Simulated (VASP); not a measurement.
# C in VASP: a series of runs

C is run at these levels: PBE+D3(BJ); tasks: single point.

Program: VASP 6.6.1. These are calculated values, not measurements. Logs are shortened: lines on timing, memory, paths and dates and some standing lists are left out, and cuts for length are marked.

### 1 The cell of the first run

The cell holds a slab with vacuum, 4 atoms: a = 2.466 Å, b = 2.466 Å, c = 17.500 Å, α = 90.00°, β = 90.00°, γ = 120.00°.

### 2 Single point, PBE+D3(BJ) (layers slid over each other)

The input, INCAR:

```
SYSTEM = C
ALGO = Normal
DIPOL = 0.5 0.5 0.360
EDIFF = 1E-6
ENCUT = 520
GGA = PE
GGA_COMPAT = .FALSE.
IDIPOL = 3
ISIF = 2
ISMEAR = 0
IVDW = 12
LASPH = .TRUE.
LCHARG = .TRUE.
LDIPOL = .TRUE.
LELF = .TRUE.
LREAL = .FALSE.
LVACPOTAV = .TRUE.
LVHAR = .TRUE.
LWAVE = .FALSE.
NBANDS = 16
NELM = 120
NELMDL = -8
PREC = Accurate
SIGMA = 0.1
```

The input, KPOINTS:

```
k-points
0
G
  15 15 1
  0 0 0
```

The input, POSCAR:

```
C
1.0
    2.4657005714      0.0000000000      0.0000000000
   -1.2328502857      2.1353593330      0.0000000000
    0.0000000000      0.0000000000     17.5000000000
C
4
Direct
    0.3333333333      0.6666666667      0.2571428571
    0.6666666667      0.3333333333      0.2571428571
    0.3333333333      1.1666666667      0.4634285714
    0.0000000000      1.5000000000      0.4634285714
```

Potentials or basis: VASP PAW PBE potentials, release 64 (C).

On the command line:

```
$ cat potpaw_PBE.64/C/POTCAR > POTCAR
$ mpirun -np 1 vasp_std > vasp.out
```

OUTCAR:

```text
SYSTEM = C
   EDIFF = 1E-6
   ENCUT = 520
   GGA = PE
   ISIF = 2
   ISMEAR = 0
   IVDW = 12
   LASPH = .TRUE.
   LREAL = .FALSE.
   NELM = 120
   NELMDL = -8
   PREC = Accurate
 IVDW          = 12

 ion  position               nearest neighbor table
   1  0.333  0.667  0.257-   2 1.42   2 1.42   2 1.42
   2  0.667  0.333  0.257-   1 1.42   1 1.42   1 1.42
   3  0.333  0.167  0.463-   4 1.42   4 1.42   4 1.42
   4  0.000  0.500  0.463-   3 1.42   3 1.42   3 1.42

  LATTYP: Found a hexagonal cell.
 ALAT       =     2.4657005714
 C/A-ratio  =     7.0973743540

  Lattice vectors:

 A1 = (   2.4657005714,   0.0000000000,   0.0000000000)
 A2 = (  -1.2328502857,   2.1353593330,   0.0000000000)
 A3 = (   0.0000000000,   0.0000000000,  17.5000000000)

Analysis of symmetry for initial positions (statically):
=====================================================================
 Subroutine PRICEL returns:
 Original cell was already a primitive cell.

 Routine SETGRP: Setting up the symmetry group for a
 hexagonal supercell.

 Subroutine GETGRP returns: Found  4 space group operations
 (whereof  2 operations were pure point group operations)
 out of a pool of 24 trial point group operations.

The static configuration has the point symmetry C_1h.
 The point group associated with its full space group is C_2h.

Analysis of symmetry for dynamics (positions and initial velocities):
=====================================================================
 Subroutine PRICEL returns:
 Original cell was already a primitive cell.

 Routine SETGRP: Setting up the symmetry group for a
 hexagonal supercell.

 Subroutine GETGRP returns: Found  4 space group operations
 (whereof  2 operations were pure point group operations)
 out of a pool of 24 trial point group operations.

The dynamic configuration has the point symmetry C_1h.
 The point group associated with its full space group is C_2h.

 Subroutine INISYM returns: Found  4 space group operations
 (whereof  2 operations are pure point group operations),
 and found     1 'primitive' translations

----------------------------------------------------------------------------------------

                                     Primitive cell

  volume of cell :      92.1402

  direct lattice vectors                    reciprocal lattice vectors
     2.465700571  0.000000000  0.000000000     0.405564249  0.234152628  0.000000000
    -1.232850286  2.135359333  0.000000000     0.000000000  0.468305256  0.000000000
     0.000000000  0.000000000 17.500000000     0.000000000  0.000000000  0.057142857

  length of vectors
[... 97 lines left out ...]
   NELECT =      16.0000    total number of electrons
   NUPDOWN=      -1.0000    fix difference up-down
   EMIN   =  10.00;   EMAX   =-10.00  energy-range for DOS
   EFERMI =   0.00;   METHOD = LEGACY
   ISMEAR =     0;   SIGMA  =   0.10  broadening in eV -4-tet -1-fermi 0-gaus
   EFERMI_NEDOS =   21; number of points for ismear=-14 and -15
   IALGO  =     38    algorithm
   IMIX   =      4    mixing-type and parameters
     AMIX     =   0.40;   BMIX     =  1.00
     AMIX_MAG =   1.60;   BMIX_MAG =  1.00
  volume/ion in A,a.u.               =      23.04       155.45
  Fermi-wavevector in a.u.,A,eV,Ry     =   0.913338  1.725959 11.349803  0.834187
  Thomas-Fermi vector in A             =   2.037838
   LORBIT       =      0    0 simple, 1 ext, 2 COOP (PROOUT), +10 PAW based schemes
   GGA     = PE    functional components
   LHFCALC =     F    Hartree Fock is set to
   AEXX    =    0.0000 exact exchange contribution
   IVDW    =    12    specifies the selected vdW correction
   LEPSILON=     F    determine dielectric tensor
   LRPA    =     F    only Hartree local field effects (RPA)
 non-spin polarized calculation
 Gauss-broadening in eV      SIGMA  =   0.10
  energy-cutoff  :      520.00
  volume of cell :       92.14
 maximum number of plane-waves:      2521
   NGX =  9   NGY =  9   NGZ = 65

 dipolmoment           0.000000      0.000000      0.000239 electrons x Angstroem

 number of electron      15.9999997 magnetization

 dipolmoment           0.000000      0.000000     -0.000003 electrons x Angstroem

 Free energy of the ion-electron system (eV)
  ---------------------------------------------------
  ext. energy  EPLUGINS =         0.00000000
  ---------------------------------------------------
  free energy    TOTEN  =       -36.88779659 eV

  energy without entropy =      -36.88765519  energy(sigma->0) =      -36.88772589

 E-fermi :  -0.8237     XC(G=0):  -4.4778

 val. band max:       -0.9665629556   @ k =   0.3333   0.3333   0.0000
 cond. band min:      -0.6813801765   @ k =   0.3333   0.3333   0.0000
 fundamental gap:      0.2851827791
 Fermi energy:        -0.8237243502

 k-point     1 :       0.0000    0.0000    0.0000
  band No.  band energies     occupation
      1     -20.3842      2.00000
      2     -20.3008      2.00000
      3      -8.7666      2.00000
      4      -8.1020      2.00000
      5      -3.8631      2.00000
      6      -3.8616      2.00000
[... 433 lines left out ...]
      3      -9.5697      2.00000
      4      -9.5381      2.00000
      5      -6.6727      2.00000
      6      -6.6585      2.00000
[... 8 lines left out ...]
     15       7.5187      0.00000
     16       8.2869      0.00000

 [... further k-points ...]

------------------------ aborting loop because EDIFF is reached ----------------------------------------

 Edisp (eV)   -0.45603

 E8    (eV) :    -0.1354

  FORCE on cell =-STRESS in cart. coord.  units (eV):
  Direction    XX          YY          ZZ          XY          YZ          ZX
  --------------------------------------------------------------------------------------
  -------------------------------------------------------------------------------------
  Total       0.12805     0.12108    -0.13181     0.00603    -0.01704    -0.02951
  in kB       2.22662     2.10547    -2.29205     0.10492    -0.29629    -0.51319
  external pressure =        0.68 kB  Pullay stress =        0.00 kB

 VOLUME and BASIS-vectors are now :
 -----------------------------------------------------------------------------
  energy-cutoff  :      520.00
  volume of cell :       92.14
      direct lattice vectors                 reciprocal lattice vectors
     2.465700571  0.000000000  0.000000000     0.405564249  0.234152628  0.000000000
    -1.232850286  2.135359333  0.000000000     0.000000000  0.468305256  0.000000000
     0.000000000  0.000000000 17.500000000     0.000000000  0.000000000  0.057142857

 POSITION                                       TOTAL-FORCE (eV/Angst)
 -----------------------------------------------------------------------------------
     -0.00000      1.42357      4.50000         0.003768      0.002175      0.013270
      1.23285      0.71179      4.50000         0.004403      0.002542      0.016096
      0.61643      0.35589      8.11000        -0.003768     -0.002175     -0.013270
     -0.61643      1.06768      8.11000        -0.004403     -0.002542     -0.016096
 -----------------------------------------------------------------------------------
    total drift:                               -0.000000     -0.000000     -0.000100

  FREE ENERGIE OF THE ION-ELECTRON SYSTEM (eV)
  ---------------------------------------------------
  free  energy   TOTEN  =       -37.3438259586 eV

  energy  without entropy=      -37.3436845633  energy(sigma->0) =      -37.34375526

 vacuum level on the upper side and lower side of the slab         3.437         3.437
```

OSZICAR:

```text
N       E                     dE             d eps       ncg     rms          rms(c)
DAV:   1     0.870543968663E+02    0.87054E+02   -0.67287E+03  2048   0.812E+02
DAV:   2    -0.307567300670E+02   -0.11781E+03   -0.10543E+03  2888   0.192E+02
DAV:   3    -0.392184499631E+02   -0.84617E+01   -0.83673E+01  2656   0.539E+01
[... 14 lines left out ...]
DAV:  18    -0.368877528781E+02   -0.23211E-03   -0.21949E-05  2312   0.193E-02    0.704E-03
DAV:  19    -0.368877780037E+02   -0.25126E-04   -0.70425E-07  1936   0.600E-03    0.197E-03
DAV:  20    -0.368877949056E+02   -0.16902E-04   -0.14067E-06  2192   0.518E-03    0.121E-03
DAV:  21    -0.368877960711E+02   -0.11655E-05   -0.44541E-08  1856   0.134E-03    0.539E-04
DAV:  22    -0.368877965867E+02   -0.51563E-06   -0.15456E-08  1744   0.747E-04
   1 F= -.37343826E+02 E0= -.37343755E+02  d E =-.141395E-03
```

stdout:

```text
POSCAR found type information on POSCAR C
 POSCAR found :  1 types and       4 ions
 scaLAPACK will be used
 LDA part: xc-table for (Slater+PW92), standard interpolation
 POSCAR, INCAR and KPOINTS ok, starting setup
 FFT: planning ... GRIDC
 FFT: planning ... GRID_SOFT
 FFT: planning ... GRID
 WAVECAR not read
 entering main loop
 -----------------------------------------------------------------------------
|                                                                             |
|           W    W    AA    RRRRR   N    N  II  N    N   GGGG   !!!           |
|           W    W   A  A   R    R  NN   N  II  NN   N  G    G  !!!           |
|           W    W  A    A  R    R  N N  N  II  N N  N  G       !!!           |
|           W WW W  AAAAAA  RRRRR   N  N N  II  N  N N  G  GGG   !            |
|           WW  WW  A    A  R   R   N   NN  II  N   NN  G    G                |
|           W    W  A    A  R    R  N    N  II  N    N   GGGG   !!!           |
|                                                                             |
|     Did not find any points to average over, which means that no vacuum     |
|     field-free region was found. Please increase the size of  your cell     |
|     in the dimension of the dipole correction to obtain accurate            |
|     workfunction values.                                                    |
|                                                                             |
 -----------------------------------------------------------------------------
```

Wall time 2.1 min (1 thread of Intel Xeon (Emerald Rapids), shared host); peak memory 0.24 GiB.

What came out:

```yaml
Free_energy: -37.3438 eV
Largest_force: 0.017 eV/Å
Dispersion_energy_per_atom: -0.114 eV
```

Forces on the atoms (eV/Å):
```
C    0.004  0.002  0.013
C    0.004  0.003  0.016
C   -0.004 -0.002 -0.013
C   -0.004 -0.003 -0.016
```

Caveat: the cell differs from its parent crystal (layers slid over each other).

### 3 Single point, PBE+D3(BJ)

The input, INCAR:

```
ALGO = Normal
DIPOL = 0.5 0.5 0.360
EDIFF = 1E-6
ENCUT = 520
GGA = PE
GGA_COMPAT = False
IDIPOL = 3
ISIF = 2
ISMEAR = -5
IVDW = 12
LASPH = True
LCHARG = False
LDIPOL = True
LREAL = False
LWAVE = False
NBANDS = 16
NELM = 120
NELMDL = -8
PREC = Accurate
SIGMA = 0.1
```

The input, KPOINTS:

```
k-points
0
Gamma
  15 15 1
```

POSCAR is that of step 2.

Potentials or basis: VASP PAW PBE potentials, release 64 (C).

On the command line:

```
$ cat potpaw_PBE.64/C/POTCAR > POTCAR
$ mpirun -np 1 vasp_std > vasp.out
```

Wall time 3.2 min (1 thread of Intel Xeon 8481C, shared host); peak memory 0.24 GiB.

Results (log left out):

- Free energy: -37.3438 eV
- Largest force: 0.017 eV/Å
- Dispersion energy per atom: -0.114 eV

Forces in eV/Å, atoms in the order of the input:
```
C    0.004  0.002  0.013
C    0.004  0.003  0.016
C   -0.004 -0.002 -0.013
C   -0.004 -0.003 -0.016
```

### 4 Single point, PBE+D3(BJ) (layers slid over each other)

The input, INCAR:

```
PREC = Accurate ; ENCUT = 520
EDIFF = 1E-6 ; ISMEAR = 0
SIGMA = 0.1 ; LREAL = False
LASPH = True ; NELM = 120
ALGO = Normal ; ISIF = 2
LWAVE = False ; LCHARG = True
LDIPOL = True ; IDIPOL = 3
DIPOL = 0.5 0.5 0.360 ; GGA = PE
IVDW = 12 ; LELF = True
LVHAR = True ; LVACPOTAV = True
NBANDS = 16 ; GGA_COMPAT = False
NELMDL = -8
```

The input, KPOINTS:

```
regular mesh
0
Gamma
  15 15 1
```

Changes to POSCAR since step 3:

```diff
@@ -10,3 +10,3 @@
     0.6666666667      0.3333333333      0.2571428571
-    0.3333333333      1.1666666667      0.4634285714
-    0.0000000000      1.5000000000      0.4634285714
+    0.3333333333      1.0000000000      0.4634285714
+    0.0000000000      1.3333333333      0.4634285714
```

On the command line:

```
$ cat potpaw_PBE.64/C/POTCAR > POTCAR
$ mpirun -np 1 vasp_std > vasp.out
```

It took 2 min on 1 thread of Intel Xeon 8481C, shared host; peak memory 0.24 GiB.

It converged, with:

```yaml
Free_energy: -37.3447 eV
Largest_force: 0.017 eV/Å
Dispersion_energy_per_atom: -0.114 eV
```

Forces on the atoms (eV/Å):
```
C    0.001  0.004  0.016
C    0.003  0.003  0.016
C   -0.001 -0.004 -0.016
C   -0.003 -0.003 -0.016
```

Caveat: the cell differs from its parent crystal (layers slid over each other).

### 5 The runs side by side

```tsv
cell	smearing	largest force (eV/Å)
as given, atomic positions A	gaussian 0.1 eV	0.02
as given, atomic positions A	tetrahedron	0.02
as given, atomic positions B	gaussian 0.1 eV	0.02
```

Alike in all rows: task single point; level PBE+D3(BJ); potentials or basis VASP PAW PBE potentials, release 64 (C); no spin polarisation; k mesh 15 × 15 × 1; cutoff (eV) 520.

Absolute energies hang on the potentials; compare differences alone.
